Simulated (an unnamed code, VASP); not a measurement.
**WS2 in VASP and in the unnamed code**

```xyz
6
Lattice="3.1800 0.0000 0.0000 -1.5900 2.7540 0.0000 0.0000 0.0000 12.5000" Properties=species:S:1:pos:R:3 pbc="T T T"
W     1.5900    0.9180    9.3750
W     0.0000    1.8360    3.1250
S     1.5900    0.9180    4.6875
S     0.0000    1.8360   10.9375
S     1.5900    0.9180    1.5625
S     0.0000    1.8360    7.8125
```

Alike in both runs: functional PBE; k mesh 10 × 10 × 3; occupations fermi-dirac, width 0.05 eV; no spin polarisation; Hubbard terms W d U = 2.0 eV.

```csv
,VASP,unnamed code
version,VASP 6.6.1,unnamed code
potentials or method,"VASP PAW PBE potentials, release 64 (W_sv, S)",unnamed-code PAW
plane-wave cutoff (eV),520,420
valence electrons in the cell,52,52
task,single point,band structure
```

VASP gave:

| Item | Value |
| --- | --- |
| gap on the k mesh at the Fermi level (eV) | 1.14 |
| least direct gap on the mesh (eV) | 2.06 |
| pressure (GPa) | 3.8 |
| traceless stress, the component that is largest in VASP (GPa) | 1.34 |
| rms of the force components (eV/Å) | 0.148 |

Q: Which values does the unnamed code return?

A: gap on the k mesh at the Fermi level (eV): 1.17; least direct gap on the mesh (eV): 2.01; pressure (GPa): 2.4; traceless stress, the component that is largest in VASP (GPa): 1.18; rms of the force components (eV/Å): 0.065.

The programs project onto different local orbitals, so the same U acts differently, and such runs can settle in different states. Atom by atom the forces differ by 0.082 eV/Å (rms over components).

Neither program's run includes spin-orbit coupling. Noted on the unnamed code's run: the k mesh misses the band edges, so the gap on the mesh is wider than the one along the path.

Run times:

- unnamed code: 11 s of wall time on 2 threads of an Arm Neoverse V2, started by `dft run input.yaml --threads 2 --pin off --max-ram 5632MiB --backend cpu --events-out ev --progress --plain --runs-dir out`.

Each run was timed once on a host shared with other jobs, which can slow it. A time includes anything else that the run computed. The unnamed code was a development build.
